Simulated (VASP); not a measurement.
# CO2 (Pa-3) in VASP: a series of runs, part 2 of 2

VASP 6.6.1. The steps go on from the part before.

## 3. Electric field gradients, PBE+D4

File INCAR:

```
PREC     = Accurate       # precision mode
ENCUT    = 520            # plane-wave cutoff, eV
EDIFF    = 1E-8           # SCF threshold, eV
ISMEAR   = -1             # smearing method
SIGMA    = 0.02           # smearing width, eV
LREAL    = F              # projectors in reciprocal space
LASPH    = T              # aspherical terms in the spheres
NELM     = 120            # most SCF steps
ALGO     = Normal         # electronic algorithm
ISIF     = 2              # what is computed and relaxed
LWAVE    = F              # write WAVECAR
LCHARG   = F              # write CHGCAR
GGA      = PE             # functional
IVDW     = 13             # dispersion correction
LEFG     = T            
NBANDS   = 44             # bands
GGA_COMPAT= F
```

File KPOINTS:

```
Automatic mesh
0
Gamma
  4 4 4
```

File POSCAR:

```
CO2
1.0
    5.6240000000      0.0000000000      0.0000000000
    0.0000000000      5.6240000000      0.0000000000
    0.0000000000      0.0000000000      5.6240000000
C O
4 8
Direct
    0.0000000000      0.0000000000      0.0000000000
    0.5000000000      0.0000000000      0.5000000000
    0.5000000000      0.5000000000      0.0000000000
    0.0000000000      0.5000000000      0.5000000000
    0.1185000000      0.1185000000      0.1185000000
    0.3815000000      0.8815000000      0.6185000000
    0.6185000000      0.3815000000      0.8815000000
    0.8815000000      0.6185000000      0.3815000000
    0.8815000000      0.8815000000      0.8815000000
    0.6185000000      0.1185000000      0.3815000000
    0.3815000000      0.6185000000      0.1185000000
    0.1185000000      0.3815000000      0.6185000000
```

Potentials or basis: VASP PAW PBE potentials, release 64 (C, O).

The run is started by

```bash
> cat potpaw_PBE.64/C/POTCAR potpaw_PBE.64/O/POTCAR > POTCAR
> mpirun -np 1 vasp_std > vasp.out
```

OUTCAR:

```text
PREC = Accurate
   ENCUT = 520
   EDIFF = 1E-8
   ISMEAR = -1
   LREAL = F
   LASPH = T
   NELM = 120
   ISIF = 2
   GGA = PE
   IVDW = 13

 ion  position               nearest neighbor table
   1  0.000  0.000  0.000-   5 1.15   9 1.15
   2  0.500  0.000  0.500-   6 1.15  10 1.15
   3  0.500  0.500  0.000-   7 1.15  11 1.15
   4  0.000  0.500  0.500-   8 1.15  12 1.15
   5  0.118  0.118  0.118-   1 1.15
   6  0.382  0.882  0.618-   2 1.15
   7  0.618  0.382  0.882-   3 1.15
   8  0.882  0.618  0.382-   4 1.15
   9  0.882  0.882  0.882-   1 1.15
  10  0.618  0.118  0.382-   2 1.15
  11  0.382  0.618  0.118-   3 1.15
  12  0.118  0.382  0.618-   4 1.15

  LATTYP: Found a simple cubic cell.
 ALAT       =     5.6240000000

  Lattice vectors:

 A1 = (   5.6240000000,   0.0000000000,   0.0000000000)
 A2 = (   0.0000000000,   5.6240000000,   0.0000000000)
 A3 = (   0.0000000000,   0.0000000000,   5.6240000000)

Analysis of symmetry for initial positions (statically):
=====================================================================
 Subroutine PRICEL returns:
 Original cell was already a primitive cell.

 Routine SETGRP: Setting up the symmetry group for a
 simple cubic supercell.

 Subroutine GETGRP returns: Found 24 space group operations
 (whereof  6 operations were pure point group operations)
 out of a pool of 48 trial point group operations.

The static configuration has the point symmetry S_6 .
 The point group associated with its full space group is T_h .

Analysis of symmetry for dynamics (positions and initial velocities):
=====================================================================
 Subroutine PRICEL returns:
 Original cell was already a primitive cell.

 Routine SETGRP: Setting up the symmetry group for a
 simple cubic supercell.

 Subroutine GETGRP returns: Found 24 space group operations
 (whereof  6 operations were pure point group operations)
 out of a pool of 48 trial point group operations.

The dynamic configuration has the point symmetry S_6 .
 The point group associated with its full space group is T_h .

 Subroutine INISYM returns: Found 24 space group operations
 (whereof  6 operations are pure point group operations),
 and found     1 'primitive' translations

----------------------------------------------------------------------------------------

                                     Primitive cell

  volume of cell :     177.8836

  direct lattice vectors                    reciprocal lattice vectors
     5.624000000  0.000000000  0.000000000     0.177809388  0.000000000  0.000000000
     0.000000000  5.624000000  0.000000000     0.000000000  0.177809388  0.000000000
     0.000000000  0.000000000  5.624000000     0.000000000  0.000000000  0.177809388

  length of vectors
     5.624000000  5.624000000  5.624000000     0.177809388  0.177809388  0.177809388

  position of ions in fractional coordinates (direct lattice)
     0.000000000  0.000000000  0.000000000
[... 137 lines left out ...]
 Fermi energy:        -3.2293907577

 k-point     1 :       0.0000    0.0000    0.0000
  band No.  band energies     occupation
      1     -24.4500      2.00000
      2     -24.2568      2.00000
      3     -24.2568      2.00000
      4     -24.2568      2.00000
      5     -23.3245      2.00000
      6     -23.3245      2.00000
[... 506 lines left out ...]
     43       6.0953      0.00000
     44       6.0953      0.00000

------------------------ aborting loop because EDIFF is reached ----------------------------------------

  DFT-D4 for vdW energy calculation

  Edisp (eV):   -0.89156

  FORCE on cell =-STRESS in cart. coord.  units (eV):
  Direction    XX          YY          ZZ          XY          YZ          ZX
  --------------------------------------------------------------------------------------
  -------------------------------------------------------------------------------------
  Total       6.88977     6.88977     6.88977    -0.00000    -0.00000    -0.00000
  in kB      62.05535    62.05535    62.05535    -0.00000    -0.00000    -0.00000
  external pressure =       62.06 kB  Pullay stress =        0.00 kB

 VOLUME and BASIS-vectors are now :
 -----------------------------------------------------------------------------
  energy-cutoff  :      520.00
  volume of cell :      177.88
      direct lattice vectors                 reciprocal lattice vectors
     5.624000000  0.000000000  0.000000000     0.177809388  0.000000000  0.000000000
     0.000000000  5.624000000  0.000000000     0.000000000  0.177809388  0.000000000
     0.000000000  0.000000000  5.624000000     0.000000000  0.000000000  0.177809388

 POSITION                                       TOTAL-FORCE (eV/Angst)
 -----------------------------------------------------------------------------------
      0.00000      0.00000      0.00000        -0.000000     -0.000000      0.000000
      2.81200      0.00000      2.81200        -0.000000     -0.000000      0.000000
      2.81200      2.81200      0.00000        -0.000000     -0.000000      0.000000
      0.00000      2.81200      2.81200        -0.000000     -0.000000      0.000000
      0.66644      0.66644      0.66644         1.295449      1.295449      1.295449
      2.14556      4.95756      3.47844        -1.295449     -1.295449      1.295449
      3.47844      2.14556      4.95756         1.295449     -1.295449     -1.295449
      4.95756      3.47844      2.14556        -1.295449      1.295449     -1.295449
      4.95756      4.95756      4.95756        -1.295449     -1.295449     -1.295449
      3.47844      0.66644      2.14556         1.295449      1.295449     -1.295449
      2.14556      3.47844      0.66644        -1.295449      1.295449      1.295449
      0.66644      2.14556      3.47844         1.295449     -1.295449      1.295449
 -----------------------------------------------------------------------------------
    total drift:                               -0.000000      0.000000      0.000000

  FREE ENERGIE OF THE ION-ELECTRON SYSTEM (eV)
  ---------------------------------------------------
  free  energy   TOTEN  =       -92.8623862384 eV

  energy  without entropy=      -92.8623862384  energy(sigma->0) =      -92.86238624

 Electric field gradients (V/A^2)
---------------------------------------------------------------------
 ion       V_xx      V_yy      V_zz      V_xy      V_xz      V_yz
---------------------------------------------------------------------
   1       0.000     0.000     0.000   -25.450   -25.450   -25.450
   2       0.000     0.000     0.000   -25.450    25.450    25.450
   3       0.000     0.000     0.000    25.450    25.450   -25.450
   4       0.000     0.000     0.000    25.450   -25.450    25.450
   5      -0.000    -0.000     0.000    30.806    30.806    30.806
   6      -0.000    -0.000    -0.000    30.806   -30.806   -30.806
   7      -0.000    -0.000     0.000   -30.806   -30.806    30.806
   8      -0.000    -0.000     0.000   -30.806    30.806   -30.806
   9      -0.000    -0.000     0.000    30.806    30.806    30.806
  10      -0.000    -0.000     0.000    30.806   -30.806   -30.806
  11      -0.000    -0.000     0.000   -30.806   -30.806    30.806
  12      -0.000    -0.000    -0.000   -30.806    30.806   -30.806
---------------------------------------------------------------------

 Electric field gradients after diagonalization (V/A^2)
 (convention: |V_zz| > |V_xx| > |V_yy|)
----------------------------------------------------------------------
 ion       V_xx      V_yy      V_zz     asymmetry (V_yy - V_xx)/ V_zz
----------------------------------------------------------------------
   1      25.450    25.450   -50.900       0.000
   2      25.450    25.450   -50.900       0.000
   3      25.450    25.450   -50.900       0.000
   4      25.450    25.450   -50.900       0.000
   5     -30.806   -30.806    61.612       0.000
   6     -30.806   -30.806    61.612       0.000
   7     -30.806   -30.806    61.612       0.000
   8     -30.806   -30.806    61.612       0.000
   9     -30.806   -30.806    61.612       0.000
  10     -30.806   -30.806    61.612       0.000
  11     -30.806   -30.806    61.612       0.000
  12     -30.806   -30.806    61.612       0.000
----------------------------------------------------------------------

           NMR quadrupolar parameters

 Cq : quadrupolar parameter    Cq=e*Q*V_zz/h
 eta: asymmetry parameters     (V_yy - V_xx)/ V_zz
 Q  : nuclear electric quadrupole moment in mb (millibarn)
----------------------------------------------------------------------
 ion       Cq(MHz)       eta       Q (mb)
----------------------------------------------------------------------
   1      -0.123       0.000       1.000
   2      -0.123       0.000       1.000
   3      -0.123       0.000       1.000
   4      -0.123       0.000       1.000
   5       0.149       0.000       1.000
   6       0.149       0.000       1.000
   7       0.149       0.000       1.000
   8       0.149       0.000       1.000
   9       0.149       0.000       1.000
  10       0.149       0.000       1.000
  11       0.149       0.000       1.000
  12       0.149       0.000       1.000
----------------------------------------------------------------------
```

It took 84 s on 1 thread of Intel Xeon (Emerald Rapids), shared host; peak memory 0.26 GiB.

Results:

```yaml
Free_energy: -92.8624 eV
Pressure: 6.2 GPa
Largest_force: 2.244 eV/Å
Band_gap_on_the_k_mesh: 6.90 eV
Largest_electric_field_gradient_by_atom: C -50.9; O +61.6 V/Å²
Dispersion_energy_per_atom: -0.074 eV
```

Forces in eV/Å, atoms in the order of the input:
```
C    0.000  0.000  0.000
C    0.000  0.000  0.000
C    0.000  0.000  0.000
C    0.000  0.000  0.000
O    1.295  1.295  1.295
O   -1.295 -1.295  1.295
O    1.295 -1.295 -1.295
O   -1.295  1.295 -1.295
O   -1.295 -1.295 -1.295
O    1.295  1.295 -1.295
O   -1.295  1.295  1.295
O    1.295 -1.295  1.295
```

Electric field gradients, principal values (V/Å²):
```
atom    least   middle  greatest (by size)
 1 C   25.450   25.450             -50.900
 2 C   25.450   25.450             -50.900
 3 C   25.450   25.450             -50.900
 4 C   25.450   25.450             -50.900
 5 O  -30.806  -30.806              61.612
 6 O  -30.806  -30.806              61.612
 7 O  -30.806  -30.806              61.612
 8 O  -30.806  -30.806              61.612
 9 O  -30.806  -30.806              61.612
10 O  -30.806  -30.806              61.612
11 O  -30.806  -30.806              61.612
12 O  -30.806  -30.806              61.612
```

Caveat: the cell stands under pressure; without QUAD_EFG the Cq values of the log hold for a quadrupole moment of 1 mb, not for the nuclei; forces of over 1 eV/Å act on the atoms, so gaps and moduli don't describe the material at rest.
